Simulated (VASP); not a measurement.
# AlCu in VASP: notebook, part 3 of 3

VASP 6.6.1. Earlier steps stand in the parts before.

## (4) Single point, PBEsol (strained)

File INCAR:

```
  ALGO = Normal
  EDIFF = 1E-6
  ENCUT = 520
  GGA = PS
  ISIF = 2
  ISMEAR = 0
  LASPH = True
  LCHARG = False
  LREAL = False
  LWAVE = False
  NBANDS = 14
  NELM = 100
  PREC = Accurate
  SIGMA = 0.1
```

File KPOINTS:

```
k-points
0
Gamma
  14 14 14
```

File POSCAR:

```
AlCu
1.0
    3.1414194071      0.0000000000      0.0000000000
    0.0000000000      3.1414194071      0.0000000000
    0.0000000000      0.0000000000      3.1414194071
Al Cu
1 1
Direct
    0.0000000000      0.0000000000      0.0000000000
    0.5000000000      0.5000000000      0.5000000000
```

Potentials or basis: VASP PAW PBE potentials, release 64 (Al, Cu).

On the command line:

```
> cat potpaw_PBE.64/Al/POTCAR potpaw_PBE.64/Cu/POTCAR > POTCAR
> mpirun -np 1 vasp_std > vasp.out
```

OUTCAR:

```text
EDIFF = 1E-6
   ENCUT = 520
   GGA = PS
   ISIF = 2
   ISMEAR = 0
   LASPH = True
   LREAL = False
   NELM = 100
   PREC = Accurate

 ion  position               nearest neighbor table
   1  0.000  0.000  0.000-   2 2.72   2 2.72   2 2.72   2 2.72   2 2.72   2 2.72   2 2.72   2 2.72

   2  0.500  0.500  0.500-   1 2.72   1 2.72   1 2.72   1 2.72   1 2.72   1 2.72   1 2.72   1 2.72

  LATTYP: Found a simple cubic cell.
 ALAT       =     3.1414194071

  Lattice vectors:

 A1 = (   3.1414194071,   0.0000000000,   0.0000000000)
 A2 = (   0.0000000000,   3.1414194071,   0.0000000000)
 A3 = (   0.0000000000,   0.0000000000,   3.1414194071)

Analysis of symmetry for initial positions (statically):
=====================================================================
 Subroutine PRICEL returns:
 Original cell was already a primitive cell.

 Routine SETGRP: Setting up the symmetry group for a
 simple cubic supercell.

 Subroutine GETGRP returns: Found 48 space group operations
 (whereof 48 operations were pure point group operations)
 out of a pool of 48 trial point group operations.

The static configuration has the point symmetry O_h .

Analysis of symmetry for dynamics (positions and initial velocities):
=====================================================================
 Subroutine PRICEL returns:
 Original cell was already a primitive cell.

 Routine SETGRP: Setting up the symmetry group for a
 simple cubic supercell.

 Subroutine GETGRP returns: Found 48 space group operations
 (whereof 48 operations were pure point group operations)
 out of a pool of 48 trial point group operations.

The dynamic configuration has the point symmetry O_h .

 Subroutine INISYM returns: Found 48 space group operations
 (whereof 48 operations are pure point group operations),
 and found     1 'primitive' translations

----------------------------------------------------------------------------------------

                                     Primitive cell

  volume of cell :      31.0011

  direct lattice vectors                    reciprocal lattice vectors
     3.141419407  0.000000000  0.000000000     0.318327441  0.000000000  0.000000000
     0.000000000  3.141419407  0.000000000     0.000000000  0.318327441  0.000000000
     0.000000000  0.000000000  3.141419407     0.000000000  0.000000000  0.318327441

  length of vectors
     3.141419407  3.141419407  3.141419407     0.318327441  0.318327441  0.318327441

  position of ions in fractional coordinates (direct lattice)
     0.000000000  0.000000000  0.000000000
     0.500000000  0.500000000  0.500000000

  ion indices of the primitive-cell ions
   primitive index   ion index
                 1           1
                 2           2

----------------------------------------------------------------------------------------

 KPOINTS: k-points

Automatic generation of k-mesh.
 Grid dimensions read from file:
 generate k-points for:   14   14   14

 Generating k-lattice:

  Cartesian coordinates                     Fractional coordinates (reciprocal lattice)
     0.022737674  0.000000000  0.000000000     0.071428571  0.000000000  0.000000000
     0.000000000  0.022737674  0.000000000     0.000000000  0.071428571  0.000000000
     0.000000000  0.000000000  0.022737674     0.000000000  0.000000000  0.071428571

  Length of vectors
     0.022737674  0.022737674  0.022737674

  Shift w.r.t. Gamma in fractional coordinates (k-lattice)
     0.000000000  0.000000000  0.000000000

 Subroutine IBZKPT returns following result:
 ===========================================

 Found    120 irreducible k-points:

 Following reciprocal coordinates:
            Coordinates               Weight
  0.000000  0.000000  0.000000      1.000000
  0.071429  0.000000  0.000000      6.000000
  0.142857  0.000000  0.000000      6.000000
  0.214286  0.000000  0.000000      6.000000
  0.285714  0.000000  0.000000      6.000000
  0.357143  0.000000  0.000000      6.000000
[... 16 lines left out ...]
  0.285714  0.214286  0.000000     24.000000
  0.357143  0.214286  0.000000     24.000000
 [... further k-points ...]
   k-points           NKPTS =    120   k-points in BZ     NKDIM =    120   number of bands    NBANDS=     14
   number of dos      NEDOS =    301   number of ions     NIONS =      2
   total plane-waves  NPLWV =  13824
   dimension x,y,z NGX =    24 NGY =   24 NGZ =   24
   dimension x,y,z NGXF=    48 NGYF=   48 NGZF=   48
   ions per type =               1   1
   NGX,Y,Z   is equivalent  to a cutoff of  12.70, 12.70, 12.70 a.u.
   NGXF,Y,Z  is equivalent  to a cutoff of  25.40, 25.40, 25.40 a.u.
 SYSTEM =  unknown system
   PREC   = accura    normal or accurate (medium, high low for compatibility)
   ISTART =      0    job   : 0-new  1-cont  2-samecut
   ICHARG =      2    charge: 1-file 2-atom 10-const
   ISPIN  =      1    spin polarized calculation?
   LNONCOLLINEAR =      F non collinear calculations
   LSORBIT =      F    spin-orbit coupling
   LASPH  =      T    aspherical Exc in radial PAW
   ENCUT  =  520.0 eV  38.22 Ry    6.18 a.u.   5.84  5.84  5.84*2*pi/ulx,y,z
   NELM   =    100;   NELMIN=  2; NELMDL= -5     # of ELM steps
   EDIFF  = 0.1E-05   stopping-criterion for ELM
   LREAL  =      F    real-space projection
[... 7 lines left out ...]
   TEBEG  =    0.0;   TEEND  =   0.0 temperature during run
   PSTRESS=    0.0 pullay stress
   NELECT =      14.0000    total number of electrons
   NUPDOWN=      -1.0000    fix difference up-down
   EMIN   =  10.00;   EMAX   =-10.00  energy-range for DOS
   EFERMI =   0.00;   METHOD = LEGACY
   ISMEAR =     0;   SIGMA  =   0.10  broadening in eV -4-tet -1-fermi 0-gaus
   EFERMI_NEDOS =   21; number of points for ismear=-14 and -15
   IALGO  =     38    algorithm
   IMIX   =      4    mixing-type and parameters
     AMIX     =   0.40;   BMIX     =  1.00
     AMIX_MAG =   1.60;   BMIX_MAG =  1.00
  volume/ion in A,a.u.               =      15.50       104.60
  Fermi-wavevector in a.u.,A,eV,Ry     =   1.256006  2.373506 21.463873  1.577550
  Thomas-Fermi vector in A             =   2.389735
   LORBIT       =      0    0 simple, 1 ext, 2 COOP (PROOUT), +10 PAW based schemes
   GGA     = PS    functional components
   LHFCALC =     F    Hartree Fock is set to
   AEXX    =    0.0000 exact exchange contribution
   IVDW    =     0    specifies the selected vdW correction
   LEPSILON=     F    determine dielectric tensor
   LRPA    =     F    only Hartree local field effects (RPA)
 non-spin polarized calculation
 Gauss-broadening in eV      SIGMA  =   0.10
  energy-cutoff  :      520.00
  volume of cell :       31.00
 maximum number of plane-waves:       858
 NGX is ok and might be reduce to    24
   NGX = 11   NGY = 11   NGZ = 11

 number of electron      14.0000023 magnetization

 Free energy of the ion-electron system (eV)
  ---------------------------------------------------
  ext. energy  EPLUGINS =         0.00000000
  ---------------------------------------------------
  free energy    TOTEN  =        -8.42950712 eV

  energy without entropy =       -8.42456917  energy(sigma->0) =       -8.42703814

 E-fermi :   7.2186     XC(G=0): -10.9675

 val. band max:        7.2142948106   @ k =   0.2143   0.1429   0.0000
 cond. band min:       7.2221638802   @ k =   0.4286   0.3571   0.0000
 fundamental gap:      0.0078690696
 Fermi energy:         7.2186464774

 k-point     1 :       0.0000    0.0000    0.0000
  band No.  band energies     occupation
      1      -3.0695      2.00000
      2       3.1286      2.00000
      3       3.1286      2.00000
      4       3.9170      2.00000
      5       3.9170      2.00000
      6       3.9170      2.00000
      7      10.8333      0.00000
      8      10.8333      0.00000
      9      10.8333      0.00000
     10      13.4426      0.00000
     11      13.4426      0.00000
     12      15.4325      0.00000
     13      24.3937      0.00000
     14      24.3937      0.00000
[... 375 lines left out ...]
 k-point    24 :       0.3571    0.2143    0.0000
  band No.  band energies     occupation
      1      -0.5119      2.00000
      2       2.6316      2.00000
      3       3.3705      2.00000
      4       3.5980      2.00000
      5       3.6580      2.00000
      6       3.8272      2.00000
      7       5.2317      2.00000
      8       8.8589      0.00000
      9      12.8115      0.00000
     10      13.7044      0.00000
     11      15.9681      0.00000
     12      17.8081      0.00000
     13      19.7339      0.00000
     14      21.0021      0.00000

 [... further k-points ...]
[... 5 lines left out ...]
  --------------------------------------------------------------------------------------
  -------------------------------------------------------------------------------------
  Total       -2.7350921     -2.7350921     -2.7350921     -0.0000000      0.0000000      0.0000000
  in kB     -141.3529161   -141.3529161   -141.3529161     -0.0000000      0.0000000      0.0000000
  external PRESSURE =    -141.3529161 kB  Pullay stress =       0.0000000 kB

 VOLUME and BASIS-vectors are now :
 -----------------------------------------------------------------------------
  energy-cutoff  :      520.00
  volume of cell :       31.00
      direct lattice vectors                 reciprocal lattice vectors
     3.141419407  0.000000000  0.000000000     0.318327441  0.000000000  0.000000000
     0.000000000  3.141419407  0.000000000     0.000000000  0.318327441  0.000000000
     0.000000000  0.000000000  3.141419407     0.000000000  0.000000000  0.318327441

 POSITION                                       TOTAL-FORCE (eV/Angst)
 -----------------------------------------------------------------------------------
      0.00000      0.00000      0.00000         0.000000      0.000000      0.000000
      1.57071      1.57071      1.57071         0.000000      0.000000      0.000000
 -----------------------------------------------------------------------------------
    total drift:                                0.000000      0.000000     -0.000000

  FREE ENERGIE OF THE ION-ELECTRON SYSTEM (eV)
  ---------------------------------------------------
  free  energy   TOTEN  =        -8.4295071160 eV

  energy  without entropy=       -8.4245691674  energy(sigma->0) =       -8.42703814
```

OSZICAR:

```text
N       E                     dE             d eps       ncg     rms          rms(c)
DAV:   1     0.508332524333E+02    0.50833E+02   -0.59073E+03  3456   0.120E+03
DAV:   2    -0.804835881094E+01   -0.58882E+02   -0.53005E+02  3528   0.197E+02
DAV:   3    -0.101528842028E+02   -0.21045E+01   -0.20405E+01  4436   0.433E+01
DAV:   4    -0.101911015251E+02   -0.38217E-01   -0.38200E-01  4002   0.477E+00
DAV:   5    -0.101925186800E+02   -0.14172E-02   -0.14171E-02  5038   0.997E-01    0.120E+01
DAV:   6    -0.113723096380E+02   -0.11798E+01   -0.46584E+01  3912   0.157E+02    0.103E+01
DAV:   7    -0.852338233148E+01    0.28489E+01   -0.86272E+00  4104   0.709E+01    0.187E+00
DAV:   8    -0.845337076135E+01    0.70012E-01   -0.91823E-01  4448   0.212E+01    0.127E+00
DAV:   9    -0.842940121123E+01    0.23970E-01   -0.12763E-01  4420   0.751E+00    0.701E-02
DAV:  10    -0.842991981007E+01   -0.51860E-03   -0.40124E-03  5044   0.128E+00    0.147E-01
DAV:  11    -0.842952341620E+01    0.39639E-03   -0.12189E-03  4284   0.788E-01    0.330E-02
DAV:  12    -0.842950641771E+01    0.16998E-04   -0.17296E-04  5350   0.248E-01    0.845E-03
DAV:  13    -0.842950711602E+01   -0.69831E-06   -0.37414E-06  3460   0.191E-02
   1 F= -.84295071E+01 E0= -.84270381E+01  d E =-.493795E-02
```

Run time: 23 s. Hardware: 1 thread of AMD EPYC 9R45 (Zen 5), shared host; peak memory 0.15 GiB.

Results:

```
Free energy            : -8.4295 eV
Pressure               : -14.1 GPa
Band gap on the k mesh : zero (band 7 reaches 10.83 eV, above the bottom of band 8 at 6.52 eV)
```

Levels at points of the mesh, in eV from the Fermi level:
```csv
k point,band 5,band 6,band 7,band 8,band 9,band 10
"(0.00, 0.00, 0.00)",-3.30,-3.30,3.61,3.61,3.61,6.22
"(0.50, 0.00, 0.00)",-3.65,-3.26,-2.72,7.23,7.62,7.62
"(0.50, 0.50, 0.00)",-3.06,-3.06,-3.00,-0.70,-0.38,9.01
"(0.50, 0.50, 0.50)",-2.98,1.02,1.14,1.14,1.14,2.03
```

Caveat: the cell differs from its parent crystal (strained); the PAW data sets were made with another functional, which shifts forces and pressure a little.

## (5) Single point, PBEsol (strained)

File INCAR:

```
PREC = Accurate
ENCUT = 520
EDIFF = 1E-6
ISMEAR = 0
SIGMA = 0.1
LREAL = F
LASPH = T
NELM = 100
ALGO = Normal
ISIF = 2
LWAVE = F
LCHARG = T
GGA = PS
LELF = T
LVHAR = T
NBANDS = 14
```

File KPOINTS:

```
regular mesh
0
Gamma
  14 14 14
```

File POSCAR:

```
AlCu
1.0
    3.0345881863      0.0000000000      0.0000000000
    0.0000000000      3.0345881863      0.0000000000
    0.0000000000      0.0000000000      3.0345881863
Al Cu
1 1
Direct
    0.0000000000      0.0000000000      0.0000000000
    0.5000000000      0.5000000000      0.5000000000
```

On the command line:

```
> cat potpaw_PBE.64/Al/POTCAR potpaw_PBE.64/Cu/POTCAR > POTCAR
> mpirun -np 1 vasp_std > vasp.out
```

It took 32 s on 1 thread of AMD EPYC 7R13 (Zen 3), shared host; peak memory 0.14 GiB.

It converged, with:

| Property | Result |
| --- | --- |
| Free energy | -8.6536 eV |
| Pressure | -7.6 GPa |
| Band gap on the k mesh | zero (band 7 reaches 12.25 eV, above the bottom of band 8 at 7.67 eV) |

Levels at points of the mesh, in eV from the Fermi level:
| k point | band 4 | band 5 | band 6 | band 7 | band 8 | band 9 | band 10 | band 11 |
| --- | --- | --- | --- | --- | --- | --- | --- | --- |
| (0.00, 0.00, 0.00) | -3.72 | -3.72 | -3.72 | 3.78 | 3.78 | 3.78 | 6.30 | 6.30 |
| (0.50, 0.00, 0.00) | -4.13 | -4.13 | -3.67 | -3.02 | 7.23 | 7.96 | 7.96 | 8.26 |
| (0.50, 0.50, 0.00) | -4.02 | -3.53 | -3.53 | -3.36 | -0.80 | -0.20 | 9.81 | 12.66 |
| (0.50, 0.50, 0.50) | -3.34 | -3.34 | 0.86 | 0.86 | 0.86 | 1.61 | 2.15 | 2.15 |

Caveat: the cell differs from its parent crystal (strained); the PAW data sets were made with another functional, which shifts forces and pressure a little.

## (6) Single point, PBEsol (strained)

File INCAR:

```
ALGO = Normal ; EDIFF = 1E-7
ENCUT = 520 ; GGA = PS
ISIF = 2 ; ISMEAR = 0
LASPH = True ; LCHARG = False
LREAL = False ; LWAVE = False
NBANDS = 14 ; NELM = 60
PREC = Accurate ; SIGMA = 0.1
```

File KPOINTS:

```
k-points
0
Gamma
  14 14 14
```

File POSCAR:

```
AlCu
1.0
    3.0413925318      0.0000000000      0.0000000000
    0.0000000000      3.0413925318      0.0000000000
    0.0000000000      0.0000000000      3.0413925318
Al Cu
1 1
Direct
    0.0000000000      0.0000000000      0.0000000000
    0.5000000000      0.5000000000      0.5000000000
```

Potentials or basis: VASP PAW PBE potentials, release 64 (Al, Cu).

On the command line:

```
> cat potpaw_PBE.64/Al/POTCAR potpaw_PBE.64/Cu/POTCAR > POTCAR
> mpirun -np 1 vasp_std > vasp.out
```

It took 30 s on 1 thread of AMD EPYC 7R13 (Zen 3), shared host; peak memory 0.14 GiB.

It converged, with:

| Property | Result |
| --- | --- |
| Free energy | -8.6439 eV |
| Pressure | -8.1 GPa |
| Band gap on the k mesh | zero (band 7 reaches 12.16 eV, above the bottom of band 8 at 7.59 eV) |

Levels at points of the mesh, in eV from the Fermi level:
```
           k point  band 4  band 5  band 6  band 7  band 8  band 9  band 10  band 11
(0.00, 0.00, 0.00)   -3.69   -3.69   -3.69    3.76    3.76    3.76     6.29     6.29
(0.50, 0.00, 0.00)   -4.10   -4.10   -3.64   -3.00    7.23    7.94     7.94     8.22
(0.50, 0.50, 0.00)   -3.99   -3.50   -3.50   -3.34   -0.80   -0.22     9.76    12.62
(0.50, 0.50, 0.50)   -3.32   -3.32    0.88    0.88    0.88    1.57     2.14     2.14
```

Caveat: the cell differs from its parent crystal (strained); the PAW data sets were made with another functional, which shifts forces and pressure a little.

## (7) Summary

| cell | k mesh | gap on the mesh (eV) | pressure (GPa) |
| --- | --- | --- | --- |
| a = 3.011, b = 3.012, c = 3.034 Å, angles 90.4, 89.9, 90.3°, 2 atoms | 12 × 12 × 12 | none | -6.0 |
| a = 2.981 Å, 2 atoms | 14 × 14 × 14 | none | -2.6 |
| a = 3.141 Å, 2 atoms | 14 × 14 × 14 | none | -14.1 |
| a = 3.035 Å, 2 atoms | 14 × 14 × 14 | none | -7.6 |
| a = 3.041 Å, 2 atoms | 14 × 14 × 14 | none | -8.1 |

Alike in all rows: task single point; level PBEsol; potentials or basis VASP PAW PBE potentials, release 64 (Al, Cu); no spin polarisation; cutoff (eV) 520; smearing gaussian 0.1 eV.

Caveats: the PAW data sets were made with another functional, which shifts forces and pressure a little.

Absolute energies hang on the potentials; compare differences alone.
